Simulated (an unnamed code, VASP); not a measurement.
Zr in VASP and in the unnamed code

INCAR

```
ALGO = Normal ; EDIFF = 1E-6
ENCUT = 500 ; GGA = PS
GGA_COMPAT = False ; ISIF = 2
ISMEAR = 0 ; LASPH = True
LCHARG = True ; LELF = True
LREAL = False ; LVHAR = True
LWAVE = False ; NBANDS = 12
NELM = 120 ; PREC = Accurate
SIGMA = 0.1
```

KPOINTS

```
k-points
0
Gamma
  14 14 14
```

The input POSCAR:

```
Zr
1.0
   -1.8330956000      1.8059456000      1.8330956000
    1.8330956000     -1.8059456000      1.8330956000
    1.8330956000      1.8059456000     -1.8330956000
Zr
1
Direct
    0.0000000000      0.0000000000      0.0000000000
```

Input for the unnamed code:

```yaml
crystal:
  lattice:
    - [-1.8330956, 1.8059456, 1.8330956]
    - [1.8330956, -1.8059456, 1.8330956]
    - [1.8330956, 1.8059456, -1.8330956]
  atoms:
    - { symbol: Zr, position: [0.0, 0.0, 0.0] }
basis:
  ecutwfc: 420
kpoints:
  mp_grid: { grid: [14, 14, 14] }
hamiltonian:
  xc: pbesol
scf:
  occupations: { method: gaussian, width: 0.1 }
output:
  forces: true
  stress: true
  eigenvalues: true
```

Alike in both runs: task single point; functional PBEsol; k mesh 14 × 14 × 14; occupations gaussian, width 0.1 eV; no spin polarisation.

|  | VASP | unnamed code |
| --- | --- | --- |
| version | VASP 6.6.1 | unnamed code |
| potentials or method | VASP PAW PBE potentials, release 64 (Zr_sv) | scalar-relativistic, plane waves, PAW |
| plane-wave cutoff (eV) | 500 | 420 |
| valence electrons in the cell | 12 | 12 |

|  | VASP | unnamed code | unnamed code less VASP |
| --- | --- | --- | --- |
| gap on the k mesh at the Fermi level (eV) | none | none | - |
| pressure (GPa) | -8.4 | -8.4 | -0.08 |

VASP's potentials were made for PBE, not for PBEsol. A gap of «none» marks a metal or a gap that the smearing closes.

Time and hardware:

|  | VASP | unnamed code |
| --- | --- | --- |
| wall time | not given | 6.9 s |
| run on | 1 core | 1 thread |
| processor | Intel Xeon 8259CL | not recorded |
| launch command | `mpirun -np 1 vasp_std > vasp.out` | `dft run input.yaml --threads 1 --pin off --max-ram 1331MiB --backend cpu --events-out ev --progress --plain --runs-dir out` |

Each time is that of a single run on a shared host, so it is rough. A time includes anything else that the run computed. The unnamed code was a development build.
